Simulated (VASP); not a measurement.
A run of VASP 6.6.1 is set up as follows.

The input INCAR:

```
SYSTEM = GaP
ALGO = Normal
EDIFF = 1E-7
EDIFFG = -0.001
ENCUT = 500
GGA = CA
GGA_COMPAT = .FALSE.
IBRION = 2
ISIF = 3
ISMEAR = 0
LASPH = .TRUE.
LCHARG = .FALSE.
LREAL = .FALSE.
LWAVE = .FALSE.
NELM = 120
NELMIN = 4
NSW = 80
PREC = Accurate
PSTRESS = 220.0
SIGMA = 0.01
```

Contents of KPOINTS:

```
k-points
0
G
  10 10 10
  0 0 0
```

Contents of POSCAR:

```
GaP
1.0
    0.0000000000      2.6087779752      2.6087779752
    2.6087779752      0.0000000000      2.6087779752
    2.6087779752      2.6087779752      0.0000000000
Ga P
1 1
Direct
    0.0000000000      0.0000000000      0.0000000000
    0.7500000000      0.7500000000      0.7500000000
```

Potentials or basis: VASP PAW LDA potentials, release 64 (Ga_d, P).

The run is started by

```bash
$ cat potpaw_LDA.64/Ga_d/POTCAR potpaw_LDA.64/P/POTCAR > POTCAR
$ mpirun -np 1 vasp_std > vasp.out
```

Question: What does it give for the band gap on the k mesh?

Answer: 1.03 eV (least direct gap 3.35 eV).

Question: Predict the relaxed volume.

Answer: 16.56 Å³/atom.

Question: Predict the space group after relaxing (to 0.1 Å).

Answer: F-43m (No. 216).

Question: Estimate the relaxed cell.

Answer: a = 3.605 Å, b = 3.605 Å, c = 3.605 Å, α = 60.00°, β = 60.00°, γ = 60.00°.

Final structure:
```yaml
crystal:
  lattice:
    - [0.00000, 2.54901, 2.54901]
    - [2.54901, 0.00000, 2.54901]
    - [2.54901, 2.54901, 0.00000]
  atoms:
    - { symbol: Ga, position: [0.00000, 0.00000, 0.00000] }
    - { symbol: P, position: [0.75000, 0.75000, 0.75000] }
```

Caveat: the cell is relaxed towards a set pressure, so the run minimises the enthalpy, not the energy. LDA usually gives volumes a few per cent too small.

Time and hardware: the LDA cell relaxation behind this (2 atoms in its input) took 90 s (wall time) on one MPI rank of Intel Xeon 8259CL. The host was shared with other jobs, which can slow a run.
